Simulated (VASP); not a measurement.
# HgGe3 (Pm-3m) in VASP: relaxation of cell and atoms with PBE

Aim: the relaxation of cell and atoms of HgGe3 with PBE.

Program: VASP 6.6.1. These are calculated values, not measurements. Logs are shortened: lines on timing, memory, paths and dates and some standing lists are left out, and cuts for length are marked.

### 1 The cell of the first run

Symmetry: Pm-3m, No. 221, cubic system. Conventional cell: a = 4.380 Å, b = 4.380 Å, c = 4.380 Å, α = 90.00°, β = 90.00°, γ = 90.00°. Within 4.1 Å of Hg (site symmetry m-3m) lie 12 Ge at 3.10 Å. Ge (site symmetry 4/mmm) has 4 Hg at 3.10 Å and 8 Ge at 3.10 Å within 4.1 Å.

### 2 Relaxation of cell and atoms, PBE

File INCAR:

```
PREC = Accurate ; ENCUT = 500
EDIFF = 1E-7 ; ISMEAR = -1
SIGMA = 0.05 ; LREAL = False
LASPH = True ; NELM = 120
ALGO = Normal ; ISIF = 3
LWAVE = False ; LCHARG = False
GGA = PE ; IBRION = 2
NSW = 80 ; EDIFFG = -0.01
GGA_COMPAT = False ; NELMIN = 4
```

File KPOINTS:

```
Automatic mesh
0
Gamma
  4 4 4
```

File POSCAR:

```
HgGe3
1.0
    4.3795733181      0.0000000000      0.0000000000
    0.0000000000      4.3795733181      0.0000000000
    0.0000000000      0.0000000000      4.3795733181
Hg Ge
1 3
Direct
    0.0000000000      0.0000000000      0.0000000000
    0.0000000000      0.5000000000      0.5000000000
    0.5000000000      0.0000000000      0.5000000000
    0.5000000000      0.5000000000      0.0000000000
```

Potentials or basis: VASP PAW PBE potentials, release 64 (Hg, Ge_d).

Run with:

```console
$ cat potpaw_PBE.64/Hg/POTCAR potpaw_PBE.64/Ge_d/POTCAR > POTCAR
$ mpirun -np 1 vasp_std > vasp.out
```

OUTCAR:

```text
PREC = Accurate
   ENCUT = 500
   EDIFF = 1E-7
   ISMEAR = -1
   LREAL = False
   LASPH = True
   NELM = 120
   ISIF = 3
   GGA = PE
   IBRION = 2
   NSW = 80
   EDIFFG = -0.01
   NELMIN = 4

 ion  position               nearest neighbor table
   1  0.000  0.000  0.000-   2 3.10   3 3.10   4 3.10   2 3.10   3 3.10   2 3.10   4 3.10   2 3.10
                             3 3.10   4 3.10   3 3.10   4 3.10
   2  0.000  0.500  0.500-   1 3.10   1 3.10   1 3.10   1 3.10
   3  0.500  0.000  0.500-   1 3.10   1 3.10   1 3.10   1 3.10
   4  0.500  0.500  0.000-   1 3.10   1 3.10   1 3.10   1 3.10

  LATTYP: Found a simple cubic cell.
 ALAT       =     4.3795733181

  Lattice vectors:

 A1 = (   4.3795733181,   0.0000000000,   0.0000000000)
 A2 = (   0.0000000000,   4.3795733181,   0.0000000000)
 A3 = (   0.0000000000,   0.0000000000,   4.3795733181)

Analysis of symmetry for initial positions (statically):
=====================================================================
 Subroutine PRICEL returns:
 Original cell was already a primitive cell.

 Routine SETGRP: Setting up the symmetry group for a
 simple cubic supercell.

 Subroutine GETGRP returns: Found 48 space group operations
 (whereof 48 operations were pure point group operations)
 out of a pool of 48 trial point group operations.

The static configuration has the point symmetry O_h .

Analysis of symmetry for dynamics (positions and initial velocities):
=====================================================================
 Subroutine PRICEL returns:
 Original cell was already a primitive cell.

 Routine SETGRP: Setting up the symmetry group for a
 simple cubic supercell.

 Subroutine GETGRP returns: Found 48 space group operations
 (whereof 48 operations were pure point group operations)
 out of a pool of 48 trial point group operations.

The dynamic configuration has the point symmetry O_h .

 Subroutine INISYM returns: Found 48 space group operations
 (whereof 48 operations are pure point group operations),
 and found     1 'primitive' translations

----------------------------------------------------------------------------------------

                                     Primitive cell

  volume of cell :      84.0031

  direct lattice vectors                    reciprocal lattice vectors
     4.379573318  0.000000000  0.000000000     0.228332746  0.000000000  0.000000000
     0.000000000  4.379573318  0.000000000     0.000000000  0.228332746  0.000000000
     0.000000000  0.000000000  4.379573318     0.000000000  0.000000000  0.228332746

  length of vectors
     4.379573318  4.379573318  4.379573318     0.228332746  0.228332746  0.228332746

  position of ions in fractional coordinates (direct lattice)
     0.000000000  0.000000000  0.000000000
     0.000000000  0.500000000  0.500000000
     0.500000000  0.000000000  0.500000000
     0.500000000  0.500000000  0.000000000

  ion indices of the primitive-cell ions
   primitive index   ion index
                 1           1
                 2           2
                 3           3
                 4           4

----------------------------------------------------------------------------------------

 KPOINTS: Automatic mesh

Automatic generation of k-mesh.
 Grid dimensions read from file:
 generate k-points for:    4    4    4

 Generating k-lattice:

  Cartesian coordinates                     Fractional coordinates (reciprocal lattice)
     0.057083186  0.000000000  0.000000000     0.250000000  0.000000000  0.000000000
[... 45 lines left out ...]
   LREAL  =      F    real-space projection
   EDIFFG = -.1E-01   stopping-criterion for IOM
   NSW    =     80    number of steps for IOM
   IBRION =      2    ionic relax: 0-MD 1-quasi-New 2-CG
   NFREE  =      1    steps in history (QN), initial steepest desc. (CG)
   ISIF   =      3    stress and relaxation
   ISYM   =      2    0-nonsym 1-usesym 2-fastsym
   POTIM  = 0.5000    time-step for ionic-motion
   TEBEG  =    0.0;   TEEND  =   0.0 temperature during run
   PSTRESS=    0.0 pullay stress
   NELECT =      54.0000    total number of electrons
   NUPDOWN=      -1.0000    fix difference up-down
   EMIN   =  10.00;   EMAX   =-10.00  energy-range for DOS
   EFERMI =   0.00;   METHOD = LEGACY
   ISMEAR =    -1;   SIGMA  =   0.05  broadening in eV -4-tet -1-fermi 0-gaus
   EFERMI_NEDOS =   21; number of points for ismear=-14 and -15
   IALGO  =     38    algorithm
   IMIX   =      4    mixing-type and parameters
     AMIX     =   0.40;   BMIX     =  1.00
     AMIX_MAG =   1.60;   BMIX_MAG =  1.00
  volume/ion in A,a.u.               =      21.00       141.72
  Fermi-wavevector in a.u.,A,eV,Ry     =   1.412888  2.669970 27.160649  1.996251
  Thomas-Fermi vector in A             =   2.534590
   LORBIT       =      0    0 simple, 1 ext, 2 COOP (PROOUT), +10 PAW based schemes
   GGA     = PE    functional components
   LHFCALC =     F    Hartree Fock is set to
   AEXX    =    0.0000 exact exchange contribution
   IVDW    =     0    specifies the selected vdW correction
   LEPSILON=     F    determine dielectric tensor
   LRPA    =     F    only Hartree local field effects (RPA)
 conjugate gradient relaxation of ions
 non-spin polarized calculation
  energy-cutoff  :      500.00
  volume of cell :       84.00
 maximum number of plane-waves:      2176
 NGX is ok and might be reduce to    32

--------------------------------------- Ionic step        1  -------------------------------------------

 number of electron      54.0000019 magnetization

 Free energy of the ion-electron system (eV)
  ---------------------------------------------------
  ext. energy  EPLUGINS =         0.00000000
  ---------------------------------------------------
  free energy    TOTEN  =       -12.37699216 eV

  energy without entropy =      -12.35932295  energy(sigma->0) =      -12.36815755

------------------------ aborting loop because EDIFF is reached ----------------------------------------

  FORCE on cell =-STRESS in cart. coord.  units (eV):
  Direction    XX          YY          ZZ          XY          YZ          ZX
  --------------------------------------------------------------------------------------
  -------------------------------------------------------------------------------------
  Total        0.0480200      0.0480200      0.0480200     -0.0000000     -0.0000000      0.0000000
  in kB        0.9158772      0.9158772      0.9158772     -0.0000000     -0.0000000      0.0000000
  external PRESSURE =       0.9158772 kB  Pullay stress =       0.0000000 kB

 VOLUME and BASIS-vectors are now :
 -----------------------------------------------------------------------------
  energy-cutoff  :      500.00
  volume of cell :       84.00
      direct lattice vectors                 reciprocal lattice vectors
     4.379573318  0.000000000  0.000000000     0.228332746  0.000000000  0.000000000
     0.000000000  4.379573318  0.000000000     0.000000000  0.228332746  0.000000000
     0.000000000  0.000000000  4.379573318     0.000000000  0.000000000  0.228332746

 POSITION                                       TOTAL-FORCE (eV/Angst)
 -----------------------------------------------------------------------------------
      0.00000      0.00000      0.00000         0.000000      0.000000      0.000000
      0.00000      2.18979      2.18979         0.000000      0.000000      0.000000
      2.18979      0.00000      2.18979         0.000000      0.000000      0.000000
      2.18979      2.18979      0.00000         0.000000      0.000000      0.000000
 -----------------------------------------------------------------------------------
    total drift:                                0.000000     -0.000000     -0.000000

  FREE ENERGIE OF THE ION-ELECTRON SYSTEM (eV)
  ---------------------------------------------------
  free  energy   TOTEN  =       -12.3769921572 eV

  energy  without entropy=      -12.3593229514  energy(sigma->0) =      -12.36815755

--------------------------------------- Ionic step        2  -------------------------------------------

 number of electron      54.0000027 magnetization

 Free energy of the ion-electron system (eV)
  ---------------------------------------------------
  ext. energy  EPLUGINS =         0.00000000
  ---------------------------------------------------
  free energy    TOTEN  =       -12.37702387 eV

  energy without entropy =      -12.35967407  energy(sigma->0) =      -12.36834897

 E-fermi :   5.1105     XC(G=0): -10.9529

 val. band max:        4.9510743352   @ k =   0.2500   0.2500   0.0000
 cond. band min:       5.1710928992   @ k =   0.5000   0.2500   0.0000
 fundamental gap:      0.2200185640
 Fermi energy:         5.1105451903

 k-point     1 :       0.0000    0.0000    0.0000
  band No.  band energies     occupation
      1     -19.5222      2.00000
      2     -19.5222      2.00000
      3     -19.5222      2.00000
      4     -19.5078      2.00000
      5     -19.5078      2.00000
      6     -19.5021      2.00000
[... 339 lines left out ...]
     31      11.2715      0.00000
     32      11.3844      0.00000

------------------------ aborting loop because EDIFF is reached ----------------------------------------

  FORCE on cell =-STRESS in cart. coord.  units (eV):
  Direction    XX          YY          ZZ          XY          YZ          ZX
  --------------------------------------------------------------------------------------
  -------------------------------------------------------------------------------------
  Total       -0.0200899     -0.0200899     -0.0200899      0.0000000     -0.0000000      0.0000000
  in kB       -0.3825072     -0.3825072     -0.3825072      0.0000000     -0.0000000      0.0000000
  external PRESSURE =      -0.3825072 kB  Pullay stress =       0.0000000 kB

 VOLUME and BASIS-vectors are now :
 -----------------------------------------------------------------------------
  energy-cutoff  :      500.00
  volume of cell :       84.15
      direct lattice vectors                 reciprocal lattice vectors
     4.382109761 -0.000000000  0.000000000     0.228200582  0.000000000  0.000000000
    -0.000000000  4.382109761  0.000000000     0.000000000  0.228200582  0.000000000
    -0.000000000 -0.000000000  4.382109761    -0.000000000 -0.000000000  0.228200582

 POSITION                                       TOTAL-FORCE (eV/Angst)
 -----------------------------------------------------------------------------------
      0.00000      0.00000      0.00000        -0.000000      0.000000      0.000000
     -0.00000      2.19105      2.19105         0.000000     -0.000000      0.000000
      2.19105     -0.00000      2.19105        -0.000000     -0.000000      0.000000
      2.19105      2.19105      0.00000        -0.000000      0.000000      0.000000
 -----------------------------------------------------------------------------------
    total drift:                                0.000000     -0.000000     -0.000000

  FREE ENERGIE OF THE ION-ELECTRON SYSTEM (eV)
  ---------------------------------------------------
  free  energy   TOTEN  =       -12.3770238691 eV

  energy  without entropy=      -12.3596740667  energy(sigma->0) =      -12.36834897

 reached required accuracy - stopping structural energy minimisation
```

It took 70 s on 1 thread of Intel Xeon (Emerald Rapids), shared host; peak memory 0.19 GiB.

What came out:

```
Free energy                           : -12.3770 eV
Relaxed volume                        : 21.04 Å³/atom
Relaxed cell                          : a = 4.382 Å, b = 4.382 Å, c = 4.382 Å, α = 90.00°, β = 90.00°, γ = 90.00°
Space group after relaxing (to 0.1 Å) : Pm-3m (No. 221)
Energy gained by relaxing             : 0.0 meV/atom
Ionic steps                           : 2
Pressure after relaxing               : 0.0 GPa
Band gap on the k mesh                : zero (bands 27 and 28 overlap by 4.61 eV)
```

Final structure:
```
Hg Ge
1.0
     4.38211    0.00000    0.00000
     0.00000    4.38211    0.00000
     0.00000    0.00000    4.38211
Hg Ge
1 3
Direct
  0.00000 0.00000 0.00000
  0.00000 0.50000 0.50000
  0.50000 0.00000 0.50000
  0.50000 0.50000 0.00000
```

Caveat: spin-orbit coupling is left out, which moves the levels of the heavy elements.

The gap in the log of VASP goes by the Fermi energy; the results here count the filled bands.